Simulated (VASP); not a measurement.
# Si16B (a cell with a defect) in VASP: relaxation of the atoms with PBE

Aim: the relaxation of the atoms of Si16B (a cell with a defect) with PBE.

All numbers are computed with VASP 6.6.1; they aren't measurements. Logs are shortened: lines on timing, memory, paths and dates and some standing lists are left out, and cuts for length are marked.

## 1. The cell of the first run

The cell holds a defect, 17 atoms: a = 7.679 Å, b = 7.679 Å, c = 7.679 Å, α = 60.00°, β = 60.00°, γ = 60.00°.

## 2. Relaxation of the atoms, PBE, collinear spin

Input file INCAR:

```
SYSTEM = Si16B
PREC     = Accurate       ! precision mode
ENCUT    = 520            ! plane-wave cutoff, eV
EDIFF    = 1E-6           ! SCF threshold, eV
ISMEAR   = -1             ! smearing method
SIGMA    = 0.05           ! smearing width, eV
LREAL    = Auto         
LASPH    = .True.         ! aspherical terms in the spheres
NELM     = 150            ! most SCF steps
ALGO     = Normal         ! electronic algorithm
ISIF     = 2              ! what is computed and relaxed
LWAVE    = .False.        ! write WAVECAR
LCHARG   = .False.        ! write CHGCAR
ISPIN    = 2              ! spin polarisation
MAGMOM   = 0 0 0 0 0 0 0 0 0 0 0 0 0 0 0 0 1 ! initial moments
LORBIT   = 11             ! projections on sites
GGA      = PE             ! functional
IBRION   = 2              ! ionic algorithm
NSW      = 45             ! ionic steps
EDIFFG   = -0.08          ! ionic threshold
KPAR     = 2
```

Input file KPOINTS:

```
Automatic mesh
0
Gamma
  2 2 2
  0 0 0
```

Input file POSCAR:

```
Si16B
1.0
    0.0000000000      5.4300000000      5.4300000000
    5.4300000000      0.0000000000      5.4300000000
    5.4300000000      5.4300000000      0.0000000000
Si B
16 1
Direct
    0.0000000000      0.0000000000      0.0000000000
    0.1250000000      0.1250000000      0.1250000000
    0.0000000000      0.0000000000      0.5000000000
    0.1250000000      0.1250000000      0.6250000000
    0.0000000000      0.5000000000      0.0000000000
    0.1250000000      0.6250000000      0.1250000000
    0.0000000000      0.5000000000      0.5000000000
    0.1250000000      0.6250000000      0.6250000000
    0.5000000000      0.0000000000      0.0000000000
    0.6250000000      0.1250000000      0.1250000000
    0.5000000000      0.0000000000      0.5000000000
    0.6250000000      0.1250000000      0.6250000000
    0.5000000000      0.5000000000      0.0000000000
    0.6250000000      0.6250000000      0.1250000000
    0.5000000000      0.5000000000      0.5000000000
    0.6250000000      0.6250000000      0.6250000000
    0.2584515000      0.2403736000      0.2390219000
```

Potentials or basis: VASP PAW PBE potentials, release 64 (Si, B).

On the command line:

```
$ cat potpaw_PBE.64/Si/POTCAR potpaw_PBE.64/B/POTCAR > POTCAR
$ mpirun -np 4 vasp_std > vasp.out
```

OUTCAR:

```text
SYSTEM = Si16B
   PREC = Accurate
   ENCUT = 520
   EDIFF = 1E-6
   ISMEAR = -1
   LREAL = Auto
   LASPH = .True.
   NELM = 150
   ISIF = 2
   ISPIN = 2
   LORBIT = 11
   GGA = PE
   IBRION = 2
   NSW = 45
   EDIFFG = -0.08

 ion  position               nearest neighbor table
   1  0.000  0.000  0.000-   2 2.35   4 2.35   6 2.35  10 2.35
   2  0.125  0.125  0.125-  17 2.28   3 2.35   5 2.35   9 2.35   1 2.35
   3  0.000  0.000  0.500-   2 2.35   4 2.35   8 2.35  12 2.35
   4  0.125  0.125  0.625-   1 2.35   3 2.35   7 2.35  11 2.35  17 2.42
   5  0.000  0.500  0.000-   2 2.35   6 2.35   8 2.35  14 2.35
   6  0.125  0.625  0.125-   1 2.35   5 2.35   7 2.35  13 2.35  17 2.41
   7  0.000  0.500  0.500-   4 2.35   6 2.35   8 2.35  16 2.35
   8  0.125  0.625  0.625-   3 2.35   5 2.35   7 2.35  15 2.35
   9  0.500  0.000  0.000-   2 2.35  10 2.35  12 2.35  14 2.35  17 2.60
  10  0.625  0.125  0.125-  17 2.30   9 2.35  11 2.35  13 2.35   1 2.35
  11  0.500  0.000  0.500-   4 2.35  10 2.35  12 2.35  16 2.35
  12  0.625  0.125  0.625-   3 2.35   9 2.35  11 2.35  15 2.35
  13  0.500  0.500  0.000-   6 2.35  10 2.35  14 2.35  16 2.35
  14  0.625  0.625  0.125-   5 2.35   9 2.35  13 2.35  15 2.35
  15  0.500  0.500  0.500-   8 2.35  12 2.35  14 2.35  16 2.35
  16  0.625  0.625  0.625-   7 2.35  11 2.35  13 2.35  15 2.35
  17  0.258  0.240  0.239-   2 2.28  10 2.30   6 2.41   4 2.42   9 2.60

  LATTYP: Found a face centered cubic cell.
 ALAT       =    10.8600000000

  Lattice vectors:

 A1 = (   0.0000000000,   5.4300000000,   5.4300000000)
 A2 = (   5.4300000000,   0.0000000000,   5.4300000000)
 A3 = (   5.4300000000,   5.4300000000,   0.0000000000)

Analysis of symmetry for initial positions (statically):
=====================================================================
 Subroutine PRICEL returns:
 Original cell was already a primitive cell.

 Routine SETGRP: Setting up the symmetry group for a
 face centered cubic supercell.

 Subroutine GETGRP returns: Found  1 space group operations
 (whereof  1 operations were pure point group operations)
 out of a pool of 48 trial point group operations.

The static configuration has the point symmetry C_1 .

Analysis of symmetry for dynamics (positions and initial velocities):
=====================================================================
 Subroutine PRICEL returns:
 Original cell was already a primitive cell.

 Routine SETGRP: Setting up the symmetry group for a
 face centered cubic supercell.

 Subroutine GETGRP returns: Found  1 space group operations
 (whereof  1 operations were pure point group operations)
 out of a pool of 48 trial point group operations.

The dynamic configuration has the point symmetry C_1 .

Analysis of structural, dynamic, and magnetic symmetry:
=====================================================================
 Subroutine PRICEL returns:
 Original cell was already a primitive cell.

 Routine SETGRP: Setting up the symmetry group for a
 face centered cubic supercell.

 Subroutine GETGRP returns: Found  1 space group operations
 (whereof  1 operations were pure point group operations)
 out of a pool of 48 trial point group operations.

The overall configuration has the point symmetry C_1 .

 Subroutine INISYM returns: Found  1 space group operations
 (whereof  1 operations are pure point group operations),
 and found     1 'primitive' translations

----------------------------------------------------------------------------------------

                                     Primitive cell

  volume of cell :     320.2060

  direct lattice vectors                    reciprocal lattice vectors
     0.000000000  5.430000000  5.430000000    -0.092081031  0.092081031  0.092081031
     5.430000000  0.000000000  5.430000000     0.092081031 -0.092081031  0.092081031
     5.430000000  5.430000000  0.000000000     0.092081031  0.092081031 -0.092081031

  length of vectors
     7.679179644  7.679179644  7.679179644     0.159489025  0.159489025  0.159489025

  position of ions in fractional coordinates (direct lattice)
     0.000000000  0.000000000  0.000000000
     0.125000000  0.125000000  0.125000000
     0.000000000  0.000000000  0.500000000
     0.125000000  0.125000000  0.625000000
     0.000000000  0.500000000  0.000000000
     0.125000000  0.625000000  0.125000000
[... 55 lines left out ...]

 Found      8 irreducible k-points:

 Following reciprocal coordinates:
            Coordinates               Weight
  0.000000  0.000000  0.000000      1.000000
  0.500000  0.000000  0.000000      1.000000
  0.000000  0.500000  0.000000      1.000000
  0.000000  0.000000  0.500000      1.000000
  0.500000  0.500000  0.500000      1.000000
  0.500000  0.500000  0.000000      1.000000
  0.000000  0.500000  0.500000      1.000000
  0.500000  0.000000  0.500000      1.000000
   k-points           NKPTS =      8   k-points in BZ     NKDIM =      8   number of bands    NBANDS=     44
   number of dos      NEDOS =    301   number of ions     NIONS =     17
   total plane-waves  NPLWV = 216000
   dimension x,y,z NGX =    60 NGY =   60 NGZ =   60
   dimension x,y,z NGXF=   120 NGYF=  120 NGZF=  120
   ions per type =              16   1
   NGX,Y,Z   is equivalent  to a cutoff of  12.99, 12.99, 12.99 a.u.
   NGXF,Y,Z  is equivalent  to a cutoff of  25.98, 25.98, 25.98 a.u.
 SYSTEM =  Si16B
   PREC   = accura    normal or accurate (medium, high low for compatibility)
   ISTART =      0    job   : 0-new  1-cont  2-samecut
   ICHARG =      2    charge: 1-file 2-atom 10-const
   ISPIN  =      2    spin polarized calculation?
   LNONCOLLINEAR =      F non collinear calculations
   LSORBIT =      F    spin-orbit coupling
   LASPH  =      T    aspherical Exc in radial PAW
   ENCUT  =  520.0 eV  38.22 Ry    6.18 a.u.  14.28 14.28 14.28*2*pi/ulx,y,z
   NELM   =    150;   NELMIN=  2; NELMDL= -5     # of ELM steps
   EDIFF  = 0.1E-05   stopping-criterion for ELM
   LREAL  =      T    real-space projection
   EDIFFG = -.8E-01   stopping-criterion for IOM
   NSW    =     45    number of steps for IOM
   IBRION =      2    ionic relax: 0-MD 1-quasi-New 2-CG
   NFREE  =      1    steps in history (QN), initial steepest desc. (CG)
   ISIF   =      2    stress and relaxation
   ISYM   =      2    0-nonsym 1-usesym 2-fastsym
   POTIM  = 0.5000    time-step for ionic-motion
   TEBEG  =    0.0;   TEEND  =   0.0 temperature during run
   PSTRESS=    0.0 pullay stress
   NELECT =      67.0000    total number of electrons
   NUPDOWN=      -1.0000    fix difference up-down
   EMIN   =  10.00;   EMAX   =-10.00  energy-range for DOS
   EFERMI =   0.00;   METHOD = LEGACY
   ISMEAR =    -1;   SIGMA  =   0.05  broadening in eV -4-tet -1-fermi 0-gaus
   EFERMI_NEDOS =   21; number of points for ismear=-14 and -15
   IALGO  =     38    algorithm
   IMIX   =      4    mixing-type and parameters
     AMIX     =   0.40;   BMIX     =  1.00
     AMIX_MAG =   1.60;   BMIX_MAG =  1.00
  volume/ion in A,a.u.               =      18.84       127.11
  Fermi-wavevector in a.u.,A,eV,Ry     =   0.971904  1.836632 12.852022  0.944597
  Thomas-Fermi vector in A             =   2.102159
   LORBIT       =     11    0 simple, 1 ext, 2 COOP (PROOUT), +10 PAW based schemes
   GGA     = PE    functional components
   LHFCALC =     F    Hartree Fock is set to
   AEXX    =    0.0000 exact exchange contribution
   IVDW    =     0    specifies the selected vdW correction
   LEPSILON=     F    determine dielectric tensor
   LRPA    =     F    only Hartree local field effects (RPA)
 conjugate gradient relaxation of ions
 spin polarized calculation
  energy-cutoff  :      520.00
  volume of cell :      320.21
 maximum number of plane-waves:      8646
 NGX is ok and might be reduce to    60

--------------------------------------- Ionic step        1  -------------------------------------------

 number of electron      67.0000003 magnetization       0.0000812

 number of electron      67.0000003 magnetization      -0.0001035

 Free energy of the ion-electron system (eV)
  ---------------------------------------------------
  ext. energy  EPLUGINS =         0.00000000
  ---------------------------------------------------
  free energy    TOTEN  =       -88.55648192 eV

  energy without entropy =      -88.51949922  energy(sigma->0) =      -88.53799057

------------------------ aborting loop because EDIFF is reached ----------------------------------------

  FORCE on cell =-STRESS in cart. coord.  units (eV):
  Direction    XX          YY          ZZ          XY          YZ          ZX
  --------------------------------------------------------------------------------------
  -------------------------------------------------------------------------------------
  Total        5.6944834      5.6412514      5.6403062      0.0332527     -0.0070251      0.0167290
  in kB       28.4928196     28.2264691     28.2217398      0.1663824     -0.0351508      0.0837050
  external PRESSURE =      28.3136762 kB  Pullay stress =       0.0000000 kB
[... 197 lines left out ...]
--------------------------------------- Ionic step        5  -------------------------------------------

 number of electron      67.0000001 magnetization      -0.0000005

 Free energy of the ion-electron system (eV)
  ---------------------------------------------------
  ext. energy  EPLUGINS =         0.00000000
  ---------------------------------------------------
  free energy    TOTEN  =       -88.62360598 eV

  energy without entropy =      -88.60162349  energy(sigma->0) =      -88.61261473

 E-fermi :   6.3626     XC(G=0):  -9.5691

 val. band max:        6.2742930467   @ k =   0.0000   0.0000   0.5000
 cond. band min:       6.4228976902   @ k =   0.0000   0.0000   0.0000
 fundamental gap:      0.1486046435
 Fermi energy:         6.3626280124

 spin component 1

 k-point     1 :       0.0000    0.0000    0.0000
  band No.  band energies     occupation
      1      -6.2832      1.00000
      2      -3.9264      1.00000
      3      -3.8469      1.00000
      4      -3.7924      1.00000
      5      -3.7571      1.00000
      6      -2.4606      1.00000
[... 365 lines left out ...]
     43       9.6481      0.00000
     44      10.0234      0.00000
 Fermi energy:         6.3626280124

 spin component 2

 k-point     1 :       0.0000    0.0000    0.0000
  band No.  band energies     occupation
      1      -6.2832      1.00000
      2      -3.9264      1.00000
      3      -3.8469      1.00000
      4      -3.7924      1.00000
      5      -3.7571      1.00000
      6      -2.4606      1.00000
[... 409 lines left out ...]
  FREE ENERGIE OF THE ION-ELECTRON SYSTEM (eV)
  ---------------------------------------------------
  free  energy   TOTEN  =       -88.6236059836 eV

  energy  without entropy=      -88.6016234854  energy(sigma->0) =      -88.61261473

 reached required accuracy - stopping structural energy minimisation

 total charge

# of ion       s       p       d       tot
------------------------------------------
    1        0.781   0.892   0.000   1.673
    2        0.738   0.947   0.000   1.685
    3        0.756   0.933   0.000   1.689
    4        0.739   0.943   0.000   1.683
    5        0.756   0.932   0.000   1.688
    6        0.739   0.943   0.000   1.683
[... 9 lines left out ...]
   16        0.741   0.958   0.000   1.698
   17        0.824   0.765   0.000   1.589
--------------------------------------------------
tot         12.805  15.812   0.000  28.616

 magnetization (x)

# of ion       s       p       d       tot
------------------------------------------
    1        0.000   0.000   0.000   0.000
    2       -0.000  -0.000   0.000  -0.000
    3        0.000   0.000   0.000   0.000
    4        0.000   0.000   0.000   0.000
    5        0.000   0.000   0.000   0.000
    6        0.000   0.000   0.000   0.000
[... 9 lines left out ...]
   16        0.000  -0.000   0.000  -0.000
   17       -0.000   0.000   0.000   0.000
--------------------------------------------------
tot         -0.000   0.000   0.000   0.000
```

It took 10 min on 4 MPI ranks of AMD EPYC 7R43 (Zen 3), shared host; peak memory 0.42 GiB.

What came out:

- Free energy: -88.6236 eV
- Energy gained by relaxing: 3.9 meV/atom
- Ionic steps: 5
- Pressure after relaxing: 3.1 GPa
- Largest force after relaxing: 0.068 eV/Å
- Net moment: 0.00 μB per cell
- Valence electrons inside the program's atomic spheres: Si 1.67, 1.69, 1.68, 1.70 (each value once); B 1.59

Forces on the atoms (eV/Å):
```
Si  -0.067 -0.008 -0.006
Si  -0.005 -0.024 -0.026
Si   0.003 -0.004 -0.021
Si  -0.001 -0.006  0.002
Si   0.002 -0.022 -0.006
Si   0.000  0.004 -0.007
Si   0.010  0.003  0.001
Si   0.004  0.007  0.006
Si  -0.005 -0.003 -0.003
Si  -0.002  0.020  0.018
Si   0.008  0.025  0.004
Si   0.032  0.002  0.003
Si   0.007  0.005  0.026
Si   0.032  0.004  0.001
Si  -0.008 -0.001  0.000
Si   0.001 -0.005 -0.006
B   -0.013  0.004  0.013
```

Stress tensor (GPa, compression positive):
```
3.11 0.02 0.02
0.02 3.11 0.11
0.02 0.11 3.11
```

Step by step:
| step | energy change (eV) | largest force (eV/Å) | pressure (GPa) |
| --- | --- | --- | --- |
| 1 | 0.0000 | 0.5713 | 2.83 |
| 2 | -0.0479 | 0.2548 | 2.97 |
| 3 | -0.0627 | 0.1375 | 3.14 |
| 4 | -0.0629 | 0.1382 | 3.12 |
| 5 | -0.0671 | 0.0675 | 3.11 |

Final structure:
```
Si B
1.0
     0.00000    5.43000    5.43000
     5.43000    0.00000    5.43000
     5.43000    5.43000    0.00000
Si B
16 1
Direct
  0.00059 0.99915 0.99913
  0.12613 0.12788 0.12797
  0.99814 0.99768 0.50296
  0.12775 0.12843 0.61629
  0.99818 0.50290 0.99768
  0.12774 0.61626 0.12849
  0.99794 0.50198 0.50207
  0.12401 0.62509 0.62506
  0.50194 0.99821 0.99817
  0.61741 0.12816 0.12824
  0.50134 0.99765 0.50283
  0.62539 0.12428 0.62480
  0.50137 0.50277 0.99764
  0.62538 0.62482 0.12428
  0.49968 0.50037 0.50042
  0.62579 0.62517 0.62515
  0.25966 0.23957 0.23785
```

Caveat: the k points lie up to 0.50 Å⁻¹ apart; the relaxation stopped at a loose force limit of 0.08 eV/Å, so its end isn't a converged minimum.
